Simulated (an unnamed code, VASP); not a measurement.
Two plane-wave programs on P

File INCAR:

```
SYSTEM = P
  ALGO = Normal
  EDIFF = 1E-6
  ENCUT = 520
  GGA = PE
  ISIF = 2
  ISMEAR = 0
  IVDW = 12
  LASPH = .TRUE.
  LCHARG = .TRUE.
  LELF = .TRUE.
  LREAL = .FALSE.
  LVHAR = .TRUE.
  LWAVE = .FALSE.
  NBANDS = 18
  NELM = 100
  PREC = Accurate
  SIGMA = 0.15
```

The input KPOINTS:

```
k-points
0
G
  16 16 12
  0 0 0
```

File POSCAR:

```
P
1.0
    1.6903342313     -5.1849362241      0.0000000000
    1.6903342313      5.1849362241      0.0000000000
    0.0000000000      0.0000000000      4.1668618235
P
4
Direct
    0.1063803446      0.8936196554      0.9280972034
    0.6063803446      0.3936196554      0.5719027966
    0.8936196554      0.1063803446      0.0719027966
    0.3936196554      0.6063803446      0.4280972034
```

Input for the unnamed code:

```yaml
crystal:
  lattice:
    - [1.6903342313, -5.1849362241, 0.0]
    - [1.6903342313, 5.1849362241, 0.0]
    - [0.0, 0.0, 4.1668618235]
  atoms:
    - { symbol: P, position: [0.1063803446, 0.8936196554, 0.9280972034] }
    - { symbol: P, position: [0.6063803446, 0.3936196554, 0.5719027966] }
    - { symbol: P, position: [0.8936196554, 0.1063803446, 0.0719027966] }
    - { symbol: P, position: [0.3936196554, 0.6063803446, 0.4280972034] }
basis:
  ecutwfc: 420
kpoints:
  mp_grid: { grid: [16, 16, 12] }
hamiltonian:
  xc: pbe
  dispersion: d3bj
scf:
  occupations: { method: gaussian, width: 0.15 }
output:
  forces: true
  stress: true
  eigenvalues: true
  write_density: true
  write_potential: true
  elf: true
  volumetric_format: npy
```

Change from the starting cell: strain +0.0175 x Voigt [1, 1, 0, 0, 0, 0], atoms carried along.

Alike in both runs: task single point; functional PBE; dispersion D3(BJ); k mesh 16 × 16 × 12; occupations gaussian, width 0.15 eV; no spin polarisation.

```csv
,VASP,unnamed code
version,VASP 6.6.1,unnamed code
potentials or method,"VASP PAW PBE potentials, release 64 (P)","scalar-relativistic, plane waves, PAW"
plane-wave cutoff (eV),520,420
valence electrons in the cell,20,20
```

The unnamed code gave:

* gap on the k mesh at the Fermi level (eV): none
* pressure (GPa): -3.0
* traceless stress, the component that is largest in VASP (GPa): 1.33
* rms of the force components (eV/Å): 0.161

Task: Estimate VASP's values.

Result: gap on the k mesh at the Fermi level (eV): none; pressure (GPa): -3.3; traceless stress, the component that is largest in VASP (GPa): 1.38; rms of the force components (eV/Å): 0.188.

Atom by atom the forces differ by 0.032 eV/Å (rms over components). A gap of «none» marks a metal or a gap that the smearing closes.

Run times:

|  | unnamed code | VASP |
| --- | --- | --- |
| wall time | 17 s | not given |
| run on | 1 thread | 1 core |
| processor | Intel Xeon 6975P-C (Granite Rapids) | Intel Xeon 6975P-C (Granite Rapids) |
| launch command | `dft run input.yaml --threads 1 --pin off --max-ram 2560MiB --backend cpu --events-out ev --progress --plain --runs-dir out` | `mpirun -np 1 vasp_std > vasp.out` |

Each time is that of a single run on a host shared with other jobs, which can slow it. A time includes anything else that the run computed. The unnamed code was a development build.
